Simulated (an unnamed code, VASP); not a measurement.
One calculation of HC12, two programs

Contents of INCAR:

```
ALGO = Normal ; DIPOL = 0.5 0.5 0.292
EDIFF = 1E-7 ; ENCUT = 520
IDIPOL = 3 ; ISIF = 2
ISMEAR = 0 ; LASPH = T
LCHARG = F ; LDIPOL = T
LREAL = Auto ; LWAVE = F
NBANDS = 68 ; NELM = 100
PREC = Accurate ; SIGMA = 0.05
```

The input KPOINTS:

```
k-points
0
Gamma
  6 4 1
```

Contents of POSCAR:

```
HC12
1.0
    4.8892663280      0.0000000000      0.0000000000
   -2.4446331640      6.7739291692      0.0000000000
    0.0000000000      0.0000000000     22.7684096771
C H
24 2
Direct
    0.4020794403      0.3041588806      0.1756820110
    0.4020794403      0.8041588805      0.1756820110
    0.9020794403      0.3041588806      0.1756820110
    0.9020794403      0.8041588805      0.1756820110
    0.1630408159      0.3260816317      0.2059829668
    0.1630408159      0.8260816317      0.2059829668
    0.6630408159      0.3260816317      0.2059829668
    0.6630408159      0.8260816317      0.2059829668
    0.1846395683      0.3692791367      0.2666259491
    0.1846395683      0.8692791367      0.2666259491
    0.6846395683      0.3692791367      0.2666259491
    0.6846395683      0.8692791367      0.2666259491
    0.4461625696      0.3923265051      0.2960492075
    0.4461625696      0.8923265051      0.2960492075
    0.9461625696      0.3923265051      0.2960492075
    0.9461625696      0.8923265051      0.2960492075
    0.4715644646      0.4431294558      0.3591099590
    0.4715644646      0.9431294558      0.3591099590
    0.9715644646      0.4431294558      0.3591099590
    0.9715644646      0.9431294558      0.3591099590
    0.2327030006      0.4654044969      0.3851129614
    0.2327030006      0.9654044969      0.3851129614
    0.7327030006      0.4654044969      0.3851129614
    0.7327030006      0.9654044969      0.3851129614
    0.2327030006      0.9015988039      0.4189317485
    0.2327030006      1.0292101898      0.4189317485
```

Input for the unnamed code:

```yaml
crystal:
  lattice:
    - [4.889266328, 0.0, 0.0]
    - [-2.444633164, 6.7739291692, 0.0]
    - [0.0, 0.0, 22.7684096771]
  atoms:
    - { symbol: C, position: [0.4020794403, 0.3041588806, 0.175682011] }
    - { symbol: C, position: [0.4020794403, 0.8041588805, 0.175682011] }
    - { symbol: C, position: [0.9020794403, 0.3041588806, 0.175682011] }
    - { symbol: C, position: [0.9020794403, 0.8041588805, 0.175682011] }
    - { symbol: C, position: [0.1630408159, 0.3260816317, 0.2059829668] }
    - { symbol: C, position: [0.1630408159, 0.8260816317, 0.2059829668] }
    - { symbol: C, position: [0.6630408159, 0.3260816317, 0.2059829668] }
    - { symbol: C, position: [0.6630408159, 0.8260816317, 0.2059829668] }
    - { symbol: C, position: [0.1846395683, 0.3692791367, 0.2666259491] }
    - { symbol: C, position: [0.1846395683, 0.8692791367, 0.2666259491] }
    - { symbol: C, position: [0.6846395683, 0.3692791367, 0.2666259491] }
    - { symbol: C, position: [0.6846395683, 0.8692791367, 0.2666259491] }
    - { symbol: C, position: [0.4461625696, 0.3923265051, 0.2960492075] }
    - { symbol: C, position: [0.4461625696, 0.8923265051, 0.2960492075] }
    - { symbol: C, position: [0.9461625696, 0.3923265051, 0.2960492075] }
    - { symbol: C, position: [0.9461625696, 0.8923265051, 0.2960492075] }
    - { symbol: C, position: [0.4715644646, 0.4431294558, 0.359109959] }
    - { symbol: C, position: [0.4715644646, 0.9431294558, 0.359109959] }
    - { symbol: C, position: [0.9715644646, 0.4431294558, 0.359109959] }
    - { symbol: C, position: [0.9715644646, 0.9431294558, 0.359109959] }
    - { symbol: C, position: [0.2327030006, 0.4654044969, 0.3851129614] }
    - { symbol: C, position: [0.2327030006, 0.9654044969, 0.3851129614] }
    - { symbol: C, position: [0.7327030006, 0.4654044969, 0.3851129614] }
    - { symbol: C, position: [0.7327030006, 0.9654044969, 0.3851129614] }
    - { symbol: H, position: [0.2327030006, 0.9015988039, 0.4189317485] }
    - { symbol: H, position: [0.2327030006, 1.0292101898, 0.4189317485] }
basis:
  ecutwfc: 420
kpoints:
  mp_grid: { grid: [6, 4, 1] }
hamiltonian:
  xc: lda
  pseudopotentials: { kind: paw, paw: { folder: soft_1 } }
scf:
  occupations: { method: gaussian, width: 0.05 }
output:
  forces: true
  eigenvalues: true
efield:
  axis: 3
  dipole_correction: true
  ramp_width: 0.04
```

Alike in both runs: task single point; functional LDA; k mesh 6 × 4 × 1; occupations gaussian, width 0.05 eV; no spin polarisation.

|  | VASP | unnamed code |
| --- | --- | --- |
| version | VASP 6.6.1 | unnamed code |
| potentials or method | VASP PAW LDA potentials, release 64 (C, H) | scalar-relativistic, plane waves, PAW |
| plane-wave cutoff (eV) | 520 | 420 |
| valence electrons in the cell | 98 | 98 |

|  | VASP | unnamed code | unnamed code less VASP |
| --- | --- | --- | --- |
| gap on the k mesh at the Fermi level (eV) | none | none | - |
| rms of the force components (eV/Å) | 3.077 | 3.052 | -0.0247 |

The unnamed code warns that its potentials were made for another functional, while VASP's fit it. LDA's correlation is that of Perdew and Zunger in VASP and of Perdew and Wang (1992) in the unnamed code. Atom by atom the forces differ by 0.036 eV/Å (rms over components). A gap of «none» marks a metal or a gap that the smearing closes.

Time and hardware:

- unnamed code: 93 s of wall time on 2 threads of an Arm Neoverse N1, started by `dft run input.yaml --threads 2 --pin off --max-ram 6144MiB --backend cpu --events-out ev --progress --plain --runs-dir out`.

Each time is that of a single run on a shared host, so it is rough. A time includes anything else that the run computed. The unnamed code was a development build.
